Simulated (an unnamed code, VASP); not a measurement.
# Two plane-wave programs on Hf7GeO15

```
CELL_PARAMETERS angstrom
-0.89291 5.21249 5.27760
4.26871 0.00000 5.27256
5.16162 5.21249 -0.00503
ATOMIC_POSITIONS crystal
Hf 0.44619 0.26407 0.01472
Hf 0.94767 0.78322 0.52138
Hf 0.01478 0.77814 0.95585
Hf 0.50865 0.26920 0.44251
Hf 0.08412 0.20822 0.48143
Hf 0.55117 0.74283 0.97569
Hf 0.98511 0.22813 0.05332
Ge 0.50813 0.66719 0.53814
O 0.14687 0.83819 0.60720
O 0.64868 0.33114 0.10580
O 0.10108 0.41762 0.13822
O 0.62526 0.93215 0.64407
O 0.35466 0.65164 0.92059
O 0.86939 0.17102 0.39484
O 0.39460 0.09716 0.35542
O 0.89479 0.58540 0.85842
O 0.29841 0.03212 0.05033
O 0.03790 0.13171 0.79895
O 0.52029 0.61553 0.30067
O 0.16897 0.46396 0.47499
O 0.70271 0.97234 0.96068
O 0.45472 0.37252 0.69660
O 0.95071 0.87256 0.21269
```

Alike in both runs: functional PBE; k mesh 1 × 1 × 1; occupations fermi-dirac, width 0.01 eV; no spin polarisation.

The unnamed code relaxed the structure, and its values are those at the end. VASP's run is a single point on that final structure, the one shown.

|  | VASP | unnamed code |
| --- | --- | --- |
| version | VASP 6.6.1 | unnamed code |
| potentials or method | VASP PAW PBE potentials, release 64 (Hf_pv, Ge_d, O), cutoff 520 eV | plane-wave PAW DFT |
| valence electrons in the cell | 174 | 286 |

VASP gave:

```
rms of the force components (eV/Å) : 0.048
```

Question: What did the unnamed code give for the same quantities?

Answer: rms of the force components (eV/Å): 0.006.

VASP's potentials hold 174 valence electrons a cell and the unnamed code's 286, so a difference there can come from the potentials and not from the codes.

Spin-orbit coupling is off throughout.

How long it took:

- unnamed code: 9 s of wall time on 1 NVIDIA H100 GPU, with 2 threads of an AMD EPYC 7R13 (Zen 3).

Each run was timed once on a host shared with other jobs, which can slow it. The unnamed code's time covers its whole relaxation, of 10 steps. The unnamed code was a development build. These times show the scale of the cost.
